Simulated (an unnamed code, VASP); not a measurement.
# TiO2: VASP beside the unnamed code

POSCAR

```
TiO2
1.0
   -1.8921000000      1.8921000000      4.7573000000
    1.8921000000     -1.8921000000      4.7573000000
    1.8921000000      1.8921000000     -4.7573000000
Ti O
2 4
Direct
    0.0000000000      0.0000000000      0.0000000000
    0.7500000000      0.2500000000      0.5000000000
    0.2081000000      0.2081000000      0.0000000000
    0.9581000000      0.4581000000      0.5000000000
    0.5419000000      0.0419000000      0.5000000000
    0.7919000000      0.7919000000      0.0000000000
```

File INCAR.step1:

```
SYSTEM = TiO2
PREC = Accurate
ENCUT = 520
ISMEAR = 0
SIGMA = 0.01
LREAL = .False.
LASPH = .True.
NELM = 80
GGA = PE
ALGO = Normal
EDIFF = 1E-4
LWAVE = .True.
LCHARG = .False.
```

File INCAR.step2:

```
SYSTEM = TiO2
PREC = Accurate
ENCUT = 520
EDIFF = 1E-6
ISMEAR = 0
SIGMA = 0.01
LREAL = .False.
LASPH = .True.
NELM = 80
ALGO = Normal
ISIF = 2
LWAVE = .False.
LCHARG = .False.
METAGGA = R2SCAN
LMIXTAU = .True.
IBRION = 2
NSW = 80
EDIFFG = -0.004
ISTART = 1
```

Contents of KPOINTS:

```
regular mesh
0
Gamma
  5 5 5
  0 0 0
```

Input for the unnamed code:

```yaml
crystal:
  lattice:
    - [-1.8921, 1.8921, 4.7573]
    - [1.8921, -1.8921, 4.7573]
    - [1.8921, 1.8921, -4.7573]
  atoms:
    - { symbol: Ti, position: [0.0, 0.0, 0.0] }
    - { symbol: Ti, position: [0.75, 0.25, 0.5] }
    - { symbol: O, position: [0.2081, 0.2081, 0.0] }
    - { symbol: O, position: [0.9581, 0.4581, 0.5] }
    - { symbol: O, position: [0.5419, 0.0419, 0.5] }
    - { symbol: O, position: [0.7919, 0.7919, 0.0] }
scf:
  occupations: { method: fixed }
output:
  forces: true
  stress: true
  write_density: true
  write_potential: true
  elf: true
  volumetric_format: npy
hamiltonian:
  xc: r2scan
kpoints:
  mp_grid: { grid: [5, 5, 5] }
relax:
  f_tol: 0.004
```

Alike in both runs: task relaxation of the atoms; functional r2SCAN; k mesh 5 × 5 × 5; no spin polarisation.

```csv
,VASP,unnamed code
version,VASP 6.6.1,unnamed code
potentials or method,"VASP PAW PBE potentials, release 64 (Ti_sv, O)","scalar-relativistic, plane waves, PAW"
plane-wave cutoff (eV),520,500
occupations,"gaussian, width 0.01 eV",fixed
valence electrons in the cell,48,48
```

|  | VASP | unnamed code | unnamed code less VASP |
| --- | --- | --- | --- |
| gap on the k mesh at the Fermi level, each at its own relaxed structure (eV) | 2.53 | 2.52 | -0.014 |

VASP's potentials were made for PBE, not for r2SCAN. The unnamed code's warnings: stress scf threshold loose.

The k mesh is coarse, so the values compare programs but aren't converged.

Run times:

|  | VASP | unnamed code |
| --- | --- | --- |
| wall time | not given | 3.2 s |
| run on | 1 core | 8 threads |
| processor | Intel Xeon 8259CL | Arm Neoverse V2 |
| launch command | `mpirun -np 1 vasp_std > vasp.out` | `dft run input.yaml --threads 8 --pin off --max-ram 16384MiB --backend cpu --events-out ev --progress --plain --runs-dir out` |

Each run was timed once on a shared host, so it is rough. The unnamed code's time covers its whole relaxation, of 2 steps. The unnamed code was a development build.
